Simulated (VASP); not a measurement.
KF:

```
CELL_PARAMETERS angstrom
4.48500 0.00000 0.00000
-2.24250 3.88413 0.00000
0.00000 0.00000 5.27130
ATOMIC_POSITIONS crystal
K 0.33333 0.66667 0.93750
K 0.66667 0.33333 0.43750
F 0.33333 0.66667 0.43750
F 0.66667 0.33333 0.93750
```

Base run:

- Program: VASP 6.6.1
- Functional: PBE
- Potentials or basis: VASP PAW PBE potentials, release 64 (K_sv, F)
- Cutoff: 520 eV
- k mesh: 6 × 6 × 6
- Occupations: fermi-dirac, width 0.02 eV
- Spin: no spin polarisation

Its results: band gap on the k mesh 5.37 eV; pressure 1.3 GPa.

Question: The run is repeated on the same cell with these changes: functional from PBE to r2SCAN; occupations from fermi-dirac, width 0.02 eV to gaussian, width 0.01 eV. What comes out?

Answer: Band gap on the k mesh 5.95 eV; pressure 0.0 GPa.

Caveats: the structure was generated, so it needn't be the stable form of KF; the PAW data sets were made with another functional, which shifts forces and pressure a little (at least some runs).

A k mesh can miss the band edges.

Wall-clock times with 4 atoms in the input: PBE single point, 38 s; r2SCAN single point, 2 min. They ran on one MPI rank of Intel Xeon Platinum 8488C (Sapphire Rapids). Launch command: `mpirun -np 1 vasp_std > vasp.out`. The times give a sense of scale, and aren't a controlled comparison. The hosts were shared, so the times are rough.
